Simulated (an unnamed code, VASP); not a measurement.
One calculation of Sn8O, two programs

The input INCAR:

```
SYSTEM = Sn8O
PREC = Accurate
ENCUT = 520
EDIFF = 1E-7
ISMEAR = 1
SIGMA = 0.1
LREAL = .False.
LASPH = .True.
NELM = 80
ALGO = Normal
ISIF = 2
LWAVE = .False.
LCHARG = .False.
LDIPOL = .True.
IDIPOL = 3
DIPOL = 0.5 0.5 0.484
GGA = PS
NBANDS = 69
```

KPOINTS

```
Automatic mesh
0
Gamma
  6 5 1
  0 0 0
```

The input POSCAR:

```
Sn8O
1.0
    4.6255804186      0.0000000000      0.0000000000
    0.0000000000      6.5415585618      0.0000000000
    0.0000000000      0.0000000000     25.9383706279
Sn O
8 1
Direct
    0.5000000000      0.0000000000      0.3276998437
    0.0000000000      0.2500000000      0.3276998437
    0.0000000000      0.5000000000      0.4168646660
    0.5000000000      0.7500000000      0.4168646660
    0.5000000000     -0.0008212281      0.5077593930
    0.0000000000      0.2508212281      0.5077593930
    0.0000000000      0.5006201598      0.5966396219
    0.5000000000      0.7493798402      0.5966396219
    0.0000000000      0.6672868265      0.6574208980
```

Input for the unnamed code:

```yaml
crystal:
  lattice:
    - [4.6255804186, 0.0, 0.0]
    - [0.0, 6.5415585618, 0.0]
    - [0.0, 0.0, 25.9383706279]
  atoms:
    - { symbol: Sn, position: [0.5, 0.0, 0.3276998437] }
    - { symbol: Sn, position: [0.0, 0.25, 0.3276998437] }
    - { symbol: Sn, position: [0.0, 0.5, 0.416864666] }
    - { symbol: Sn, position: [0.5, 0.75, 0.416864666] }
    - { symbol: Sn, position: [0.5, -0.0008212281, 0.507759393] }
    - { symbol: Sn, position: [0.0, 0.2508212281, 0.507759393] }
    - { symbol: Sn, position: [0.0, 0.5006201598, 0.5966396219] }
    - { symbol: Sn, position: [0.5, 0.7493798402, 0.5966396219] }
    - { symbol: O, position: [0.0, 0.6672868265, 0.657420898] }
basis:
  ecutwfc: 420
kpoints:
  mp_grid: { grid: [6, 5, 1] }
hamiltonian:
  xc: pbesol
scf:
  occupations: { method: methfessel_paxton, width: 0.01 }
  convergence: { dr2_threshold: 1.0e-11 }
output:
  forces: true
  eigenvalues: true
efield:
  axis: 3
  dipole_correction: true
  ramp_width: 0.04
```

Alike in both runs: task single point; functional PBEsol; k mesh 6 × 5 × 1; no spin polarisation.

```csv
,VASP,unnamed code
version,VASP 6.6.1,unnamed code
potentials or method,"VASP PAW PBE potentials, release 64 (Sn_d, O)","scalar-relativistic, plane waves, PAW"
plane-wave cutoff (eV),520,420
occupations,"methfessel-paxton of order 1, width 0.1 eV","methfessel-paxton of order 1, width 0.01 eV"
valence electrons in the cell,118,118
```

```tsv
	VASP	unnamed code	unnamed code less VASP
gap on the k mesh at the Fermi level (eV)	none	none	-
rms of the force components (eV/Å)	0.234	0.223	-0.0112
```

VASP's potentials were made for PBE, not for PBEsol. Atom by atom the forces differ by 0.034 eV/Å (rms over components). A gap of «none» marks a metal or a gap that the smearing closes.

Run times:

|  | unnamed code | VASP |
| --- | --- | --- |
| wall time | 83 s | not given |
| run on | 2 threads | 1 core |
| processor | Intel Xeon Platinum 8259CL (Skylake/Cascade Lake) | Intel Xeon 8259CL |
| launch command | `dft run input.yaml --threads 2 --pin off --max-ram 5120MiB --backend cpu --events-out ev --progress --plain --runs-dir out` | `mpirun -np 1 vasp_std > vasp.out` |

Each time is that of a single run on a host shared with other jobs, which can slow it. A time includes anything else that the run computed. The unnamed code was a development build. These times show the scale of the cost.
